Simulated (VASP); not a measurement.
**NiO2: single point with PBEsol**

NiO2:

```
Ni O
1.0
     2.80281    0.00000    0.00000
    -1.40141    2.42731    0.00000
     0.00000    0.00000    4.90604
Ni O
1 2
Cartesian
  0.0000 0.0000 2.4530
  1.4014 0.8091 3.4354
  0.0000 1.6182 1.4707
```

This cell differs from its parent crystal: atoms shifted along a free coordinate, c/a of the conventional cell at fixed volume 1.7504.

```yaml
Program: VASP 6.6.1
Task: single point
Functional: PBEsol
Potentials_or_basis: VASP PAW PBE potentials, release 64 (Ni_sv_GW, O)
Cutoff: 700 eV
k_mesh: 12 × 12 × 6
Occupations: gaussian, width 0.05 eV
Spin: no spin polarisation
Dipole_correction: no
Further_INCAR_settings: ALGO = Normal; EDIFF = 1e-06; NBANDS = 22
```

```json
{
 "Pressure": "-8.6 GPa",
 "Largest force": "0.993 eV/Å",
 "Band gap on the k mesh": "0.97 eV (least direct gap 1.14 eV)"
}
```

Forces in eV/Å, atoms in the order of the input:
```
Ni   0.000  0.000  0.000
O    0.000  0.000 -0.993
O    0.000  0.000  0.993
```

Stress tensor (GPa, compression positive):
```
-8.05  0.00  0.00
 0.00 -8.05  0.00
 0.00  0.00 -9.73
```

Levels at points of the mesh, in eV from the valence-band top:
```
           k point  band 13  band 14  band 15  band 16  band 17  band 18
(0.00, 0.00, 0.00)    -0.95    -0.85    -0.38     2.16     2.16     7.36
(0.50, 0.00, 0.00)    -1.56    -1.55    -0.91     1.61     2.09    12.11
(0.00, 0.00, 0.50)    -0.97    -0.97    -0.14     2.18     2.18     9.22
(0.50, 0.00, 0.50)    -1.59    -1.55    -0.96     1.61     2.04    11.60
```

Wall time 97 s on 1 thread of Intel(R) Xeon(R) Platinum 8259CL CPU @ 2.50GHz (Skylake/Cascade Lake), on a shared host, peak memory 0.26 GiB.

Caveat: the cell stands under tension; the PAW data sets were made with another functional, which shifts forces and pressure a little; the run has no spin polarisation. Spin polarisation is off, so any magnetic state and its effect on volume and gap are missing.
